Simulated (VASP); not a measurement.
# Bi (Im-3m) in VASP: a series of runs

The runs below take Bi through single point, with PBEsol.

All numbers are computed with VASP 6.6.1; they aren't measurements. Logs are shortened: lines on timing, memory, paths and dates and some standing lists are left out, and cuts for length are marked.

### Step 1. The cell of the first run

It takes space group Im-3m (No. 229, cubic). Conventional cell: a = 3.916 Å, b = 3.916 Å, c = 3.916 Å, α = 90.00°, β = 90.00°, γ = 90.00°. Bi (site symmetry m-3m) has 14 Bi at 3.39 to 3.92 Å within 4.5 Å.

This isn't the form of Bi at room conditions, which is rhombohedral.

### Step 2. Single point, PBEsol

File INCAR:

```
PREC = Accurate
ENCUT = 500
EDIFF = 1E-6
ISMEAR = 0
SIGMA = 0.3
LREAL = False
LASPH = True
NELM = 120
ALGO = Normal
ISIF = 2
LWAVE = False
LCHARG = False
GGA = PS
NBANDS = 14
GGA_COMPAT = False
```

File KPOINTS:

```
regular mesh
0
Gamma
  16 16 16
```

File POSCAR:

```
Bi
1.0
   -1.9580036394      1.9580036394      1.9580036394
    1.9580036394     -1.9580036394      1.9580036394
    1.9580036394      1.9580036394     -1.9580036394
Bi
1
Direct
    0.0000000000      0.0000000000      0.0000000000
```

Potentials or basis: VASP PAW PBE potentials, release 64 (Bi_d).

Run with:

```bash
cat potpaw_PBE.64/Bi_d/POTCAR > POTCAR
mpirun -np 1 vasp_std > vasp.out
```

OUTCAR:

```text
PREC = Accurate
   ENCUT = 500
   EDIFF = 1E-6
   ISMEAR = 0
   LREAL = False
   LASPH = True
   NELM = 120
   ISIF = 2
   GGA = PS

 ion  position               nearest neighbor table
   1  0.000  0.000  0.000-

  LATTYP: Found a body centered cubic cell.
 ALAT       =     3.9160072788

  Lattice vectors:

 A1 = (  -1.9580036394,   1.9580036394,   1.9580036394)
 A2 = (   1.9580036394,  -1.9580036394,   1.9580036394)
 A3 = (   1.9580036394,   1.9580036394,  -1.9580036394)

Analysis of symmetry for initial positions (statically):
=====================================================================
 Subroutine PRICEL returns:
 Original cell was already a primitive cell.

 Routine SETGRP: Setting up the symmetry group for a
 body centered cubic supercell.

 Subroutine GETGRP returns: Found 48 space group operations
 (whereof 48 operations were pure point group operations)
 out of a pool of 48 trial point group operations.

The static configuration has the point symmetry O_h .

Analysis of symmetry for dynamics (positions and initial velocities):
=====================================================================
 Subroutine PRICEL returns:
 Original cell was already a primitive cell.

 Routine SETGRP: Setting up the symmetry group for a
 body centered cubic supercell.

 Subroutine GETGRP returns: Found 48 space group operations
 (whereof 48 operations were pure point group operations)
 out of a pool of 48 trial point group operations.

The dynamic configuration has the point symmetry O_h .

 Subroutine INISYM returns: Found 48 space group operations
 (whereof 48 operations are pure point group operations),
 and found     1 'primitive' translations

----------------------------------------------------------------------------------------

                                     Primitive cell

  volume of cell :      30.0262

  direct lattice vectors                    reciprocal lattice vectors
    -1.958003639  1.958003639  1.958003639     0.000000000  0.255362140  0.255362140
     1.958003639 -1.958003639  1.958003639     0.255362140  0.000000000  0.255362140
     1.958003639  1.958003639 -1.958003639     0.255362140  0.255362140  0.000000000

  length of vectors
     3.391361785  3.391361785  3.391361785     0.361136602  0.361136602  0.361136602

  position of ions in fractional coordinates (direct lattice)
     0.000000000  0.000000000  0.000000000

  ion indices of the primitive-cell ions
   primitive index   ion index
                 1           1

----------------------------------------------------------------------------------------

 KPOINTS: regular mesh

Automatic generation of k-mesh.
 Grid dimensions read from file:
 generate k-points for:   16   16   16

 Generating k-lattice:

  Cartesian coordinates                     Fractional coordinates (reciprocal lattice)
     0.000000000  0.015960134  0.015960134     0.062500000  0.000000000  0.000000000
     0.015960134  0.000000000  0.015960134     0.000000000  0.062500000  0.000000000
     0.015960134  0.015960134  0.000000000     0.000000000  0.000000000  0.062500000

  Length of vectors
     0.022571038  0.022571038  0.022571038

  Shift w.r.t. Gamma in fractional coordinates (k-lattice)
     0.000000000  0.000000000  0.000000000

 Subroutine IBZKPT returns following result:
 ===========================================

 Found    145 irreducible k-points:

 Following reciprocal coordinates:
            Coordinates               Weight
  0.000000  0.000000  0.000000      1.000000
  0.062500  0.000000  0.000000     12.000000
  0.125000  0.000000  0.000000     12.000000
  0.187500  0.000000  0.000000     12.000000
  0.250000  0.000000  0.000000     12.000000
  0.312500  0.000000  0.000000     12.000000
[... 16 lines left out ...]
  0.187500  0.187500  0.000000     24.000000
  0.250000  0.187500  0.000000     48.000000
 [... further k-points ...]
   k-points           NKPTS =    145   k-points in BZ     NKDIM =    145   number of bands    NBANDS=     14
   number of dos      NEDOS =    301   number of ions     NIONS =      1
   total plane-waves  NPLWV =  21952
   dimension x,y,z NGX =    28 NGY =   28 NGZ =   28
   dimension x,y,z NGXF=    56 NGYF=   56 NGZF=   56
   ions per type =               1
   NGX,Y,Z   is equivalent  to a cutoff of  13.73, 13.73, 13.73 a.u.
   NGXF,Y,Z  is equivalent  to a cutoff of  27.45, 27.45, 27.45 a.u.
 SYSTEM =  unknown system
   PREC   = accura    normal or accurate (medium, high low for compatibility)
   ISTART =      0    job   : 0-new  1-cont  2-samecut
   ICHARG =      2    charge: 1-file 2-atom 10-const
   ISPIN  =      1    spin polarized calculation?
   LNONCOLLINEAR =      F non collinear calculations
   LSORBIT =      F    spin-orbit coupling
   LASPH  =      T    aspherical Exc in radial PAW
   ENCUT  =  500.0 eV  36.75 Ry    6.06 a.u.   6.18  6.18  6.18*2*pi/ulx,y,z
   NELM   =    120;   NELMIN=  2; NELMDL= -5     # of ELM steps
   EDIFF  = 0.1E-05   stopping-criterion for ELM
   LREAL  =      F    real-space projection
   EDIFFG = 0.1E-04   stopping-criterion for IOM
   NSW    =      0    number of steps for IOM
   IBRION =     -1    ionic relax: 0-MD 1-quasi-New 2-CG
   NFREE  =      0    steps in history (QN), initial steepest desc. (CG)
   ISIF   =      2    stress and relaxation
   ISYM   =      2    0-nonsym 1-usesym 2-fastsym
   POTIM  = 0.5000    time-step for ionic-motion
   TEBEG  =    0.0;   TEEND  =   0.0 temperature during run
   PSTRESS=    0.0 pullay stress
   NELECT =      15.0000    total number of electrons
   NUPDOWN=      -1.0000    fix difference up-down
   EMIN   =  10.00;   EMAX   =-10.00  energy-range for DOS
   EFERMI =   0.00;   METHOD = LEGACY
   ISMEAR =     0;   SIGMA  =   0.30  broadening in eV -4-tet -1-fermi 0-gaus
   EFERMI_NEDOS =   21; number of points for ismear=-14 and -15
   IALGO  =     38    algorithm
   IMIX   =      4    mixing-type and parameters
     AMIX     =   0.40;   BMIX     =  1.00
     AMIX_MAG =   1.60;   BMIX_MAG =  1.00
  volume/ion in A,a.u.               =      30.03       202.63
  Fermi-wavevector in a.u.,A,eV,Ry     =   1.298988  2.454731 22.958055  1.687369
  Thomas-Fermi vector in A             =   2.430281
   LORBIT       =      0    0 simple, 1 ext, 2 COOP (PROOUT), +10 PAW based schemes
   GGA     = PS    functional components
   LHFCALC =     F    Hartree Fock is set to
   AEXX    =    0.0000 exact exchange contribution
   IVDW    =     0    specifies the selected vdW correction
   LEPSILON=     F    determine dielectric tensor
   LRPA    =     F    only Hartree local field effects (RPA)
 non-spin polarized calculation
 Gauss-broadening in eV      SIGMA  =   0.30
  energy-cutoff  :      500.00
  volume of cell :       30.03
 maximum number of plane-waves:       784
 NGX is ok and might be reduce to    28

 number of electron      14.9999999 magnetization

 Free energy of the ion-electron system (eV)
  ---------------------------------------------------
  ext. energy  EPLUGINS =         0.00000000
  ---------------------------------------------------
  free energy    TOTEN  =        -4.23348965 eV

  energy without entropy =       -4.20405786  energy(sigma->0) =       -4.21877375

 E-fermi :   8.1890     XC(G=0): -10.6110

 val. band max:        8.1519605393   @ k =  -0.4375   0.5000   0.1250
 cond. band min:       8.1971898548   @ k =   0.3125   0.1250   0.0625
 fundamental gap:      0.0452293155
 Fermi energy:         8.1890160998

 k-point     1 :       0.0000    0.0000    0.0000
  band No.  band energies     occupation
      1     -14.7806      2.00000
      2     -14.7806      2.00000
      3     -14.7806      2.00000
      4     -14.6344      2.00000
      5     -14.6344      2.00000
      6      -5.5875      2.00000
      7      13.5773      0.00000
      8      13.5773      0.00000
      9      13.5773      0.00000
     10      17.7697      0.00000
     11      18.6824      0.00000
     12      18.6824      0.00000
     13      18.6824      0.00000
     14      20.1231      0.00000

 k-point     2 :       0.0625    0.0000    0.0000
  band No.  band energies     occupation
      1     -14.7824      2.00000
      2     -14.7777      2.00000
      3     -14.7717      2.00000
      4     -14.6365      2.00000
      5     -14.6347      2.00000
      6      -5.5129      2.00000
      7      12.7564      0.00000
      8      13.3372      0.00000
      9      13.5047      0.00000
     10      17.8726      0.00000
     11      18.3064      0.00000
     12      18.4632      0.00000
     13      18.5625      0.00000
     14      20.4623      0.00000

 k-point     3 :       0.1250    0.0000    0.0000
  band No.  band energies     occupation
      1     -14.7873      2.00000
      2     -14.7698      2.00000
      3     -14.7463      2.00000
      4     -14.6419      2.00000
      5     -14.6356      2.00000
      6      -5.2905      2.00000
      7      11.0917      0.00000
      8      12.7452      0.00000
      9      13.2935      0.00000
     10      16.8834      0.00000
     11      17.6982      0.00000
     12      18.4291      0.00000
     13      19.4656      0.00000
     14      21.2833      0.00000
[... 324 lines left out ...]
 k-point    23 :       0.1875    0.1875    0.0000
  band No.  band energies     occupation
      1     -14.7929      2.00000
      2     -14.7459      2.00000
      3     -14.6596      2.00000
      4     -14.6461      2.00000
      5     -14.6182      2.00000
      6      -3.6860      2.00000
      7       6.1957      2.00000
      8       8.9672      0.00024
      9      11.5435      0.00000
     10      16.4258      0.00000
     11      17.2977      0.00000
     12      19.8978      0.00000
     13      21.1308      0.00000
     14      22.7514      0.00000

 k-point    24 :       0.2500    0.1875    0.0000
  band No.  band energies     occupation
      1     -14.7954      2.00000
      2     -14.7357      2.00000
      3     -14.6572      2.00000
      4     -14.6493      2.00000
      5     -14.5952      2.00000
      6      -3.0860      2.00000
      7       5.1294      2.00000
      8       8.0529      1.47901
      9      11.1980      0.00000
     10      16.2816      0.00000
     11      17.7110      0.00000
     12      20.0300      0.00000
     13      22.2393      0.00000
     14      22.5369      0.00000

 [... further k-points ...]

------------------------ aborting loop because EDIFF is reached ----------------------------------------

  FORCE on cell =-STRESS in cart. coord.  units (eV):
  Direction    XX          YY          ZZ          XY          YZ          ZX
  --------------------------------------------------------------------------------------
  -------------------------------------------------------------------------------------
  Total       -0.0103774     -0.0103774     -0.0103774      0.0000000      0.0000000     -0.0000000
  in kB       -0.5537286     -0.5537286     -0.5537286      0.0000000      0.0000000     -0.0000000
  external PRESSURE =      -0.5537286 kB  Pullay stress =       0.0000000 kB

 VOLUME and BASIS-vectors are now :
 -----------------------------------------------------------------------------
  energy-cutoff  :      500.00
  volume of cell :       30.03
      direct lattice vectors                 reciprocal lattice vectors
    -1.958003639  1.958003639  1.958003639     0.000000000  0.255362140  0.255362140
     1.958003639 -1.958003639  1.958003639     0.255362140  0.000000000  0.255362140
     1.958003639  1.958003639 -1.958003639     0.255362140  0.255362140  0.000000000

 POSITION                                       TOTAL-FORCE (eV/Angst)
 -----------------------------------------------------------------------------------
      0.00000      0.00000      0.00000         0.000000      0.000000     -0.000000
 -----------------------------------------------------------------------------------
    total drift:                               -0.000000     -0.000000     -0.000000

  FREE ENERGIE OF THE ION-ELECTRON SYSTEM (eV)
  ---------------------------------------------------
  free  energy   TOTEN  =        -4.2334896455 eV

  energy  without entropy=       -4.2040578586  energy(sigma->0) =       -4.21877375
```

It took 45 s on 1 thread of Intel Xeon 8481C, shared host; peak memory 0.19 GiB.

What came out:

```
Free energy            : -4.2335 eV
Pressure               : -0.1 GPa
Band gap on the k mesh : zero (an odd number of electrons rules out a gap without spin polarisation)
```

Caveat: so wide a smearing shifts energies and pressures; the PAW data sets were made with another functional, which shifts forces and pressure a little; spin-orbit coupling is left out, which moves the levels of the heavy elements.

(Continued in part 2 of 2.)

The gap in the log of VASP goes by the Fermi energy; the results here count the filled bands.